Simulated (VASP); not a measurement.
Wanted: the native input for a VASP 6.6.1 run.

```yaml
Task: single point
Functional: r2SCAN
Potentials_or_basis: VASP PAW PBE potentials, release 64 (Nb_sv, H)
Cutoff: 520 eV
k_mesh: 13 × 13 × 13
Occupations: fermi-dirac, width 0.1 eV
Spin: no spin polarisation
Dipole_correction: no
Further_INCAR_settings: ALGO = Normal; EDIFF = 1e-06; NBANDS = 14
```

Crystal: NbH2.

```xyz
3
Lattice="0.0000 2.2279 2.2279 2.2279 0.0000 2.2279 2.2279 2.2279 0.0000" Properties=species:S:1:pos:R:3 pbc="T T T"
Nb    0.0000    0.0000    0.0000
H     1.1140    1.1140    1.1140
H     3.3419    3.3419    3.3419
```

These files were run (other wordings do the same):

POSCAR

```
NbH2
1.0
    0.0000000000      2.2279134000      2.2279134000
    2.2279134000      0.0000000000      2.2279134000
    2.2279134000      2.2279134000      0.0000000000
Nb H
1 2
Direct
    0.0000000000      0.0000000000      0.0000000000
    0.2500000000      0.2500000000      0.2500000000
    0.7500000000      0.7500000000      0.7500000000
```

INCAR.step1

```
ALGO = Normal
EDIFF = 1E-4
ENCUT = 520
GGA = PE
ISMEAR = -1
LASPH = T
LCHARG = F
LREAL = F
LWAVE = T
NBANDS = 14
NELM = 80
PREC = Accurate
SIGMA = 0.1
```

INCAR.step2

```
ALGO = Normal
EDIFF = 1E-6
ENCUT = 520
ISIF = 2
ISMEAR = -1
ISTART = 1
LASPH = T
LCHARG = F
LMIXTAU = T
LREAL = F
LWAVE = F
METAGGA = R2SCAN
NBANDS = 14
NELM = 80
PREC = Accurate
SIGMA = 0.1
```

KPOINTS

```
k-points
0
Gamma
  13 13 13
```

Potentials or basis: VASP PAW PBE potentials, release 64 (Nb_sv, H).

The run is started by

```console
$ cat potpaw_PBE.64/Nb_sv/POTCAR potpaw_PBE.64/H/POTCAR > POTCAR
$ cp INCAR.step1 INCAR
$ mpirun -np 1 vasp_std > vasp.out
$ cp INCAR.step2 INCAR
$ mpirun -np 1 vasp_std > vasp.out
```

It gave:

```json
{"Pressure": "12.6 GPa", "Band gap on the k mesh": "zero (an odd number of electrons rules out a gap without spin polarisation)"}
```

Caveat: the cell stands under pressure; the PAW data sets were made with another functional, which shifts forces and pressure a little; an odd number of electrons without spin polarisation forces a metal; a magnetic or distorted state may lie lower.

Run time: 35 s on 1 thread of Intel(R) Xeon(R) 6975P-C (Granite Rapids), on a shared host, peak memory 0.16 GiB.
